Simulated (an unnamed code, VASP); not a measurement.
**Two plane-wave programs on MgZrH5**

```xyz
7
Lattice="3.5171 0.0000 0.0000 0.0000 3.5171 0.0000 0.0000 0.0000 4.4046" Properties=species:S:1:pos:R:3 pbc="T T T"
Mg    1.7585    1.7585    0.0000
Zr    0.0000    0.0000    2.2023
H     0.0000    1.7585    1.1659
H     0.0000    1.7585    3.2387
H     1.7585    0.0000    1.1659
H     1.7585    0.0000    3.2387
H     0.0000    0.0000    0.0000
```

Change from the starting cell: species swapped into the TlPPt5 type (P4/mmm, No. 123).

Alike in both runs: functional PBE; k mesh 6 × 6 × 4; occupations gaussian, width 0.1 eV; no spin polarisation.

The unnamed code relaxed the structure, and its values are those at the end. VASP's run is a single point on that final structure, the one shown.

```csv
,VASP,unnamed code
version,VASP 6.6.1,unnamed code
potentials or method,"VASP PAW PBE potentials, release 64 (Mg, Zr_sv, H)","scalar-relativistic, plane waves, PAW"
plane-wave cutoff (eV),520,420
valence electrons in the cell,19,27
```

VASP gave:

```
gap on the k mesh at the Fermi level (eV) : none
pressure (GPa)                            : -0.1
rms of the force components (eV/Å)        : 0.004
```

**Question.** Estimate the unnamed code's values.

**Answer.** gap on the k mesh at the Fermi level (eV): none; pressure (GPa): 0.1; rms of the force components (eV/Å): 0.000.

A gap of «none» marks a metal or a gap that the smearing closes. The functional is the same, so the differences come from potentials, cutoffs and numerics. VASP's potentials hold 19 valence electrons a cell and the unnamed code's 27, so a difference there can come from the potentials and not from the codes.

Run times:

|  | unnamed code | VASP |
| --- | --- | --- |
| wall time | 38 s | not given |
| run on | 1 thread | 1 core |
| processor | Arm Neoverse N1 | Intel Xeon 8259CL |
| launch command | `dft run input.yaml --threads 1 --pin off --max-ram 2048MiB --backend cpu --events-out ev --progress --plain --runs-dir out` | `mpirun -np 1 vasp_std > vasp.out` |

Each run was timed once on a shared host, so it is rough. The unnamed code's time covers its whole relaxation, of 9 steps. The unnamed code was a development build. These times show the scale of the cost.
